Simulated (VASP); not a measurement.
Write the native input for VASP 6.6.1 that does the following.

```yaml
Task: relaxation of the atoms
Functional: PBE
Potentials_or_basis: VASP PAW PBE potentials, release 64 (Ga_d, N, Si, C)
Cutoff: 520 eV
k_mesh: 12 × 12 × 1
Occupations: gaussian, width 0.04 eV
Spin: no spin polarisation
Dipole_correction: yes
Further_INCAR_settings: ALGO = Normal; EDIFF = 1e-07; NELMDL = -8; IBRION = 2; EDIFFG = -0.006; NSW = 90
Atoms_held_along_some_axes_from_0: atom 0 along a and b; atom 2 along a and b
```

The structure of GaSiCN (an interface model) lies in POSCAR:

```
GaSiCN
1.0
    3.1542537019      0.0000000000      0.0000000000
   -1.5771268509      2.7316638436      0.0000000000
    0.0000000000      0.0000000000     18.6000000000
Ga N Si C
1 1 1 1
Selective dynamics
Direct
    0.3333330000      0.6666670000      0.4032258065  F F T
    0.6666670000      0.3333330000      0.4032258065  T T T
    0.0000000000      0.0000000000      0.5967741935  F F T
    0.6666670000      0.3333330000      0.5967741935  T T T
```

The input as run:

INCAR

```
SYSTEM = GaSiCN
PREC = Accurate
ENCUT = 520
EDIFF = 1E-7
ISMEAR = 0
SIGMA = 0.04
LREAL = .False.
LASPH = .True.
NELM = 120
ALGO = Normal
ISIF = 2
LWAVE = .False.
LCHARG = .False.
LDIPOL = .True.
IDIPOL = 3
DIPOL = 0.5 0.5 0.500
GGA = PE
IBRION = 2
NSW = 90
EDIFFG = -0.006
GGA_COMPAT = .False.
NELMIN = 4
NELMDL = -8
```

KPOINTS

```
regular mesh
0
Gamma
  12 12 1
  0 0 0
```

Potentials or basis: VASP PAW PBE potentials, release 64 (Ga_d, N, Si, C).

Launch:

```bash
$ cat potpaw_PBE.64/Ga_d/POTCAR potpaw_PBE.64/N/POTCAR potpaw_PBE.64/Si/POTCAR potpaw_PBE.64/C/POTCAR > POTCAR
$ mpirun -np 1 vasp_std > vasp.out
```

It gave:

```
Energy gained by relaxing : 17.5 meV/atom
Ionic steps               : 63
Band gap on the k mesh    : 2.15 eV (least direct gap 2.36 eV)
```

Wall time 64 min on 1 thread of Oxide Virtual Turin-like Processor, on a shared host, peak memory 0.3 GiB.
